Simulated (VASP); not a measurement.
# LaGaH5 (P4/mmm) in VASP: single point with PBE

Aim: the single point of LaGaH5 with PBE.

Program: VASP 6.6.1. These are calculated values, not measurements. Logs are shortened: lines on timing, memory, paths and dates and some standing lists are left out, and cuts for length are marked.

### Step 1. The cell of the first run

The structure is tetragonal, space group P4/mmm (No. 123). The conventional cell has a = 3.718 Å, b = 3.718 Å, c = 6.011 Å, α = 90.00°, β = 90.00°, γ = 90.00°. La (site symmetry 4/mmm) has 8 H at 2.21 Å and 2 Ga at 3.01 Å within 3.1 Å. Ga (site symmetry 4/mmm) has 12 H at 2.60 to 2.63 Å and 2 La at 3.01 Å within 3.4 Å. H (site symmetry 4/mmm) has 8 H at 2.60 Å and 4 Ga at 2.63 Å within 3.4 Å. Within 2.9 Å of H (site symmetry 2mm) lie 2 La at 2.21 Å and 7 H at 2.38 to 2.63 Å and 2 Ga at 2.60 Å.

The cell was generated, and may not be a known phase.

### Step 2. Single point, PBE

INCAR

```
SYSTEM = LaGaH5
PREC = Accurate ; ENCUT = 500
EDIFF = 1E-6 ; ISMEAR = 0
SIGMA = 0.1 ; LREAL = .FALSE.
LASPH = .TRUE. ; NELM = 200
ALGO = Normal ; ISIF = 2
LWAVE = .FALSE. ; LCHARG = .FALSE.
GGA = PE ; NBANDS = 24
GGA_COMPAT = .FALSE. ; LMAXMIX = 6
```

KPOINTS

```
Automatic mesh
0
G
  6 6 4
  0 0 0
```

POSCAR

```
LaGaH5
1.0
    3.7179007100      0.0000000000      0.0000000000
    0.0000000000      3.7179007100      0.0000000000
    0.0000000000      0.0000000000      6.0108755200
La Ga H
1 1 5
Direct
    0.0000000000      0.0000000000      0.5000000000
    0.0000000000      0.0000000000      0.0000000000
    0.5000000000      0.5000000000      0.0000000000
    0.0000000000      0.5000000000      0.3019000000
    0.5000000000      0.0000000000      0.3019000000
    0.0000000000      0.5000000000      0.6981000000
    0.5000000000      0.0000000000      0.6981000000
```

Potentials or basis: VASP PAW PBE potentials, release 64 (La, Ga_d, H).

On the command line:

```sh
$ cat potpaw_PBE.64/La/POTCAR potpaw_PBE.64/Ga_d/POTCAR potpaw_PBE.64/H/POTCAR > POTCAR
$ mpirun -np 1 vasp_std > vasp.out
```

OUTCAR:

```text
SYSTEM = LaGaH5
   PREC = Accurate
   ENCUT = 500
   EDIFF = 1E-6
   ISMEAR = 0
   LREAL = .FALSE.
   LASPH = .TRUE.
   NELM = 200
   ISIF = 2
   GGA = PE

 ion  position               nearest neighbor table
   1  0.000  0.000  0.500-   4 2.21   5 2.21   6 2.21   7 2.21   4 2.21   6 2.21   5 2.21   7 2.21
                             2 3.01   2 3.01
   2  0.000  0.000  0.000-   1 3.01   1 3.01
   3  0.500  0.500  0.000-
   4  0.000  0.500  0.302-   1 2.21   1 2.21
   5  0.500  0.000  0.302-   1 2.21   1 2.21
   6  0.000  0.500  0.698-   1 2.21   1 2.21
   7  0.500  0.000  0.698-   1 2.21   1 2.21

  LATTYP: Found a simple tetragonal cell.
 ALAT       =     3.7179007100
 C/A-ratio  =     1.6167391194

  Lattice vectors:

 A1 = (   3.7179007100,   0.0000000000,   0.0000000000)
 A2 = (   0.0000000000,   3.7179007100,   0.0000000000)
 A3 = (   0.0000000000,   0.0000000000,   6.0108755200)

Analysis of symmetry for initial positions (statically):
=====================================================================
 Subroutine PRICEL returns:
 Original cell was already a primitive cell.

 Routine SETGRP: Setting up the symmetry group for a
 simple tetragonal supercell.

 Subroutine GETGRP returns: Found 16 space group operations
 (whereof 16 operations were pure point group operations)
 out of a pool of 16 trial point group operations.

The static configuration has the point symmetry D_4h.

Analysis of symmetry for dynamics (positions and initial velocities):
=====================================================================
 Subroutine PRICEL returns:
 Original cell was already a primitive cell.

 Routine SETGRP: Setting up the symmetry group for a
 simple tetragonal supercell.

 Subroutine GETGRP returns: Found 16 space group operations
 (whereof 16 operations were pure point group operations)
 out of a pool of 16 trial point group operations.

The dynamic configuration has the point symmetry D_4h.

 Subroutine INISYM returns: Found 16 space group operations
 (whereof 16 operations are pure point group operations),
 and found     1 'primitive' translations

----------------------------------------------------------------------------------------

                                     Primitive cell

  volume of cell :      83.0870

  direct lattice vectors                    reciprocal lattice vectors
     3.717900710  0.000000000  0.000000000     0.268968990  0.000000000  0.000000000
     0.000000000  3.717900710  0.000000000     0.000000000  0.268968990  0.000000000
     0.000000000  0.000000000  6.010875520     0.000000000  0.000000000  0.166365115

  length of vectors
     3.717900710  3.717900710  6.010875520     0.268968990  0.268968990  0.166365115

  position of ions in fractional coordinates (direct lattice)
     0.000000000  0.000000000  0.500000000
     0.000000000  0.000000000  0.000000000
     0.500000000  0.500000000  0.000000000
     0.000000000  0.500000000  0.301900000
     0.500000000  0.000000000  0.301900000
     0.000000000  0.500000000  0.698100000
     0.500000000  0.000000000  0.698100000

  ion indices of the primitive-cell ions
   primitive index   ion index
                 1           1
                 2           2
                 3           3
                 4           4
                 5           5
                 6           6
                 7           7

----------------------------------------------------------------------------------------

 KPOINTS: Automatic mesh

Automatic generation of k-mesh.
 Grid dimensions read from file:
 generate k-points for:    6    6    4

 Generating k-lattice:

  Cartesian coordinates                     Fractional coordinates (reciprocal lattice)
     0.044828165  0.000000000  0.000000000     0.166666667  0.000000000  0.000000000
     0.000000000  0.044828165  0.000000000     0.000000000  0.166666667  0.000000000
     0.000000000  0.000000000  0.041591279     0.000000000  0.000000000  0.250000000

  Length of vectors
     0.044828165  0.044828165  0.041591279

  Shift w.r.t. Gamma in fractional coordinates (k-lattice)
     0.000000000  0.000000000  0.000000000

 Subroutine IBZKPT returns following result:
 ===========================================

 Found     30 irreducible k-points:

 Following reciprocal coordinates:
            Coordinates               Weight
  0.000000  0.000000  0.000000      1.000000
  0.166667  0.000000  0.000000      4.000000
  0.333333  0.000000  0.000000      4.000000
  0.500000  0.000000  0.000000      2.000000
  0.166667  0.166667  0.000000      4.000000
  0.333333  0.166667  0.000000      8.000000
[... 16 lines left out ...]
  0.333333  0.000000  0.500000      4.000000
  0.500000  0.000000  0.500000      2.000000
 [... further k-points ...]
   k-points           NKPTS =     30   k-points in BZ     NKDIM =     30   number of bands    NBANDS=     24
   number of dos      NEDOS =    301   number of ions     NIONS =      7
   total plane-waves  NPLWV =  37632
   dimension x,y,z NGX =    28 NGY =   28 NGZ =   48
   dimension x,y,z NGXF=    56 NGYF=   56 NGZF=   96
   ions per type =               1   1   5
   NGX,Y,Z   is equivalent  to a cutoff of  12.52, 12.52, 13.28 a.u.
   NGXF,Y,Z  is equivalent  to a cutoff of  25.04, 25.04, 26.55 a.u.
 SYSTEM =  LaGaH5
   PREC   = accura    normal or accurate (medium, high low for compatibility)
   ISTART =      0    job   : 0-new  1-cont  2-samecut
   ICHARG =      2    charge: 1-file 2-atom 10-const
   ISPIN  =      1    spin polarized calculation?
   LNONCOLLINEAR =      F non collinear calculations
   LSORBIT =      F    spin-orbit coupling
   LASPH  =      T    aspherical Exc in radial PAW
   ENCUT  =  500.0 eV  36.75 Ry    6.06 a.u.   6.78  6.78 10.96*2*pi/ulx,y,z
   NELM   =    200;   NELMIN=  2; NELMDL= -5     # of ELM steps
   EDIFF  = 0.1E-05   stopping-criterion for ELM
   LREAL  =      F    real-space projection
   EDIFFG = 0.1E-04   stopping-criterion for IOM
   NSW    =      0    number of steps for IOM
   IBRION =     -1    ionic relax: 0-MD 1-quasi-New 2-CG
   NFREE  =      0    steps in history (QN), initial steepest desc. (CG)
   ISIF   =      2    stress and relaxation
   ISYM   =      2    0-nonsym 1-usesym 2-fastsym
   POTIM  = 0.5000    time-step for ionic-motion
   TEBEG  =    0.0;   TEEND  =   0.0 temperature during run
   PSTRESS=    0.0 pullay stress
   NELECT =      29.0000    total number of electrons
   NUPDOWN=      -1.0000    fix difference up-down
   EMIN   =  10.00;   EMAX   =-10.00  energy-range for DOS
   EFERMI =   0.00;   METHOD = LEGACY
   ISMEAR =     0;   SIGMA  =   0.10  broadening in eV -4-tet -1-fermi 0-gaus
   EFERMI_NEDOS =   21; number of points for ismear=-14 and -15
   IALGO  =     38    algorithm
   IMIX   =      4    mixing-type and parameters
     AMIX     =   0.40;   BMIX     =  1.00
     AMIX_MAG =   1.60;   BMIX_MAG =  1.00
  volume/ion in A,a.u.               =      11.87        80.10
  Fermi-wavevector in a.u.,A,eV,Ry     =   1.152647  2.178187 18.076640  1.328596
  Thomas-Fermi vector in A             =   2.289297
   LORBIT       =      0    0 simple, 1 ext, 2 COOP (PROOUT), +10 PAW based schemes
   GGA     = PE    functional components
   LHFCALC =     F    Hartree Fock is set to
   AEXX    =    0.0000 exact exchange contribution
   IVDW    =     0    specifies the selected vdW correction
   LEPSILON=     F    determine dielectric tensor
   LRPA    =     F    only Hartree local field effects (RPA)
 non-spin polarized calculation
 Gauss-broadening in eV      SIGMA  =   0.10
  energy-cutoff  :      500.00
  volume of cell :       83.09
 maximum number of plane-waves:      2134
 NGX is ok and might be reduce to    28
   NGX = 13   NGY = 13   NGZ = 21

 number of electron      28.9999990 magnetization

 Free energy of the ion-electron system (eV)
  ---------------------------------------------------
  ext. energy  EPLUGINS =         0.00000000
  ---------------------------------------------------
  free energy    TOTEN  =       -21.77405958 eV

  energy without entropy =      -21.76407677  energy(sigma->0) =      -21.76906817

 E-fermi :   3.1393     XC(G=0):  -9.3116

 val. band max:        3.0812079896   @ k =   0.3333   0.1667   0.0000
 cond. band min:       3.1595457254   @ k =   0.3333   0.0000   0.2500
 fundamental gap:      0.0783377359
 Fermi energy:         3.1393328312

 k-point     1 :       0.0000    0.0000    0.0000
  band No.  band energies     occupation
      1     -27.8595      2.00000
      2     -12.1886      2.00000
      3     -11.3538      2.00000
      4     -11.2793      2.00000
      5     -11.2793      2.00000
      6     -11.2722      2.00000
[... 16 lines left out ...]
     23       7.3559      0.00000
     24       8.2788      0.00000

 k-point     2 :       0.1667    0.0000    0.0000
  band No.  band energies     occupation
      1     -27.8370      2.00000
      2     -12.1352      2.00000
      3     -11.5908      2.00000
      4     -11.3514      2.00000
      5     -11.2833      2.00000
      6     -11.2791      2.00000
[... 16 lines left out ...]
     23       7.4512      0.00000
     24       8.0381      0.00000

 k-point     3 :       0.3333    0.0000    0.0000
  band No.  band energies     occupation
      1     -27.7914      2.00000
      2     -12.1546      2.00000
      3     -12.0239      2.00000
      4     -11.3470      2.00000
      5     -11.2920      2.00000
      6     -11.2785      2.00000
[... 16 lines left out ...]
     23       7.6413      0.00000
     24       7.9203      0.00000
[... 514 lines left out ...]
 k-point    23 :       0.3333    0.0000    0.5000
  band No.  band energies     occupation
      1     -27.7906      2.00000
      2     -12.2441      2.00000
      3     -12.1689      2.00000
      4     -11.3509      2.00000
      5     -11.2692      2.00000
      6     -11.2307      2.00000
[... 16 lines left out ...]
     23       7.2874      0.00000
     24       7.9656      0.00000

 k-point    24 :       0.5000    0.0000    0.5000
  band No.  band energies     occupation
      1     -27.7675      2.00000
      2     -12.4205      2.00000
      3     -12.1961      2.00000
      4     -11.3438      2.00000
      5     -11.2753      2.00000
      6     -11.2265      2.00000
[... 16 lines left out ...]
     23       7.3441      0.00000
     24       7.5203      0.00000

 [... further k-points ...]
[... 5 lines left out ...]
  --------------------------------------------------------------------------------------
  -------------------------------------------------------------------------------------
  Total        2.3449941      2.3449941      5.8176254      0.0000000     -0.0000000      0.0000000
  in kB       45.2187989     45.2187989    112.1819614      0.0000000     -0.0000000      0.0000000
  external PRESSURE =      67.5398531 kB  Pullay stress =       0.0000000 kB

 VOLUME and BASIS-vectors are now :
 -----------------------------------------------------------------------------
  energy-cutoff  :      500.00
  volume of cell :       83.09
      direct lattice vectors                 reciprocal lattice vectors
     3.717900710  0.000000000  0.000000000     0.268968990  0.000000000  0.000000000
     0.000000000  3.717900710  0.000000000     0.000000000  0.268968990  0.000000000
     0.000000000  0.000000000  6.010875520     0.000000000  0.000000000  0.166365115

 POSITION                                       TOTAL-FORCE (eV/Angst)
 -----------------------------------------------------------------------------------
      0.00000      0.00000      3.00544        -0.000000      0.000000      0.000000
      0.00000      0.00000      0.00000        -0.000000      0.000000      0.000000
      1.85895      1.85895      0.00000        -0.000000      0.000000      0.000000
      0.00000      1.85895      1.81468        -0.000000      0.000000     -0.857207
      1.85895      0.00000      1.81468        -0.000000      0.000000     -0.857207
      0.00000      1.85895      4.19619        -0.000000     -0.000000      0.857207
      1.85895      0.00000      4.19619         0.000000      0.000000      0.857207
 -----------------------------------------------------------------------------------
    total drift:                               -0.000000     -0.000000     -0.000000

  FREE ENERGIE OF THE ION-ELECTRON SYSTEM (eV)
  ---------------------------------------------------
  free  energy   TOTEN  =       -21.7740595765 eV

  energy  without entropy=      -21.7640767702  energy(sigma->0) =      -21.76906817
```

Run time: 1.9 min. Hardware: 1 thread of Intel Xeon 8481C, shared host; peak memory 0.23 GiB.

Results:

```
Free energy            : -21.7741 eV
Pressure               : 6.8 GPa
Largest force          : 0.857 eV/Å
Band gap on the k mesh : zero (an odd number of electrons rules out a gap without spin polarisation)
```

Forces on the atoms (eV/Å):
```
La   0.000  0.000  0.000
Ga   0.000  0.000  0.000
H    0.000  0.000  0.000
H    0.000  0.000 -0.857
H    0.000  0.000 -0.857
H    0.000  0.000  0.857
H    0.000  0.000  0.857
```

Stress tensor (GPa, compression positive):
```
 4.52  0.00  0.00
 0.00  4.52  0.00
 0.00  0.00 11.22
```

Levels at points of the mesh, in eV from the Fermi level:
```tsv
k point	band 10	band 11	band 12	band 13	band 14	band 15	band 16	band 17	band 18	band 19
(0.00, 0.00, 0.00)	-7.31	-3.15	-2.54	-1.99	-0.20	1.00	2.96	3.62	3.62	3.99
(0.50, 0.00, 0.00)	-5.55	-3.57	-3.17	-2.21	-0.91	0.77	2.98	3.56	3.75	3.89
(0.50, 0.50, 0.00)	-3.78	-2.75	-2.75	-1.62	-1.62	-1.39	1.13	3.07	3.08	3.08
(0.00, 0.00, 0.50)	-6.34	-4.69	-3.10	-0.36	0.18	0.30	1.60	2.87	2.87	3.97
(0.50, 0.00, 0.50)	-4.56	-4.48	-3.60	-0.85	-0.58	0.35	0.48	3.43	3.63	3.80
(0.50, 0.50, 0.50)	-3.45	-3.45	-2.97	-1.15	-0.37	-0.37	0.46	0.66	3.09	3.09
```

Caveat: the stress differs along the axes, from 5 to 11 GPa; spin-orbit coupling is left out, which moves the levels of the heavy elements; an odd number of electrons without spin polarisation forces a metal; a magnetic or distorted state may lie lower.

The gap in the log of VASP goes by the Fermi energy; the results here count the filled bands.